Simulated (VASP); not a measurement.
Wanted: the native input for a VASP 6.6.1 run.

- Task: single point
- Functional: PBE
- Potentials or basis: VASP PAW PBE potentials, release 64 (B, As)
- Cutoff: 520 eV
- k mesh: 10 × 10 × 10
- Occupations: fermi-dirac, width 0.02 eV
- Spin: no spin polarisation
- Dipole correction: no
- Further INCAR settings: ALGO = Normal; EDIFF = 1e-06; NBANDS = 11

The structure of BAs lies in POSCAR:

```
BAs
1.0
    0.0389016854      2.3829319374      2.3829319374
    2.3829319374      0.0389016854      2.3829319374
    2.3829319374      2.3829319374      0.0389016854
B As
1 1
Direct
    0.0007143549      0.0007143549      0.0007143549
    0.2492856451      0.2492856451      0.2492856451
```

This cell differs from its parent crystal: epitaxial 111 strain -2.0%.

The input as run:

INCAR

```
  ALGO = Normal
  EDIFF = 1E-6
  ENCUT = 520
  GGA = PE
  ISIF = 2
  ISMEAR = -1
  LASPH = T
  LCHARG = F
  LREAL = F
  LWAVE = F
  NBANDS = 11
  NELM = 60
  PREC = Accurate
  SIGMA = 0.02
```

KPOINTS

```
k-points
0
Gamma
  10 10 10
```

Potentials or basis: VASP PAW PBE potentials, release 64 (B, As).

Launch:

```bash
$ cat potpaw_PBE.64/B/POTCAR potpaw_PBE.64/As/POTCAR > POTCAR
$ mpirun -np 1 vasp_std > vasp.out
```

Results of the run:

The pressure is 8.4 GPa, the largest force is 0.032 eV/Å and the band gap on the k mesh is 1.05 eV, indirect (least direct gap 2.92 eV).

Caveat: the cell differs from its parent crystal (epitaxial 111 strain -2.0%).

Run time: 54 s on 1 thread of Intel Xeon 8259CL, on a shared host, peak memory 0.18 GiB.
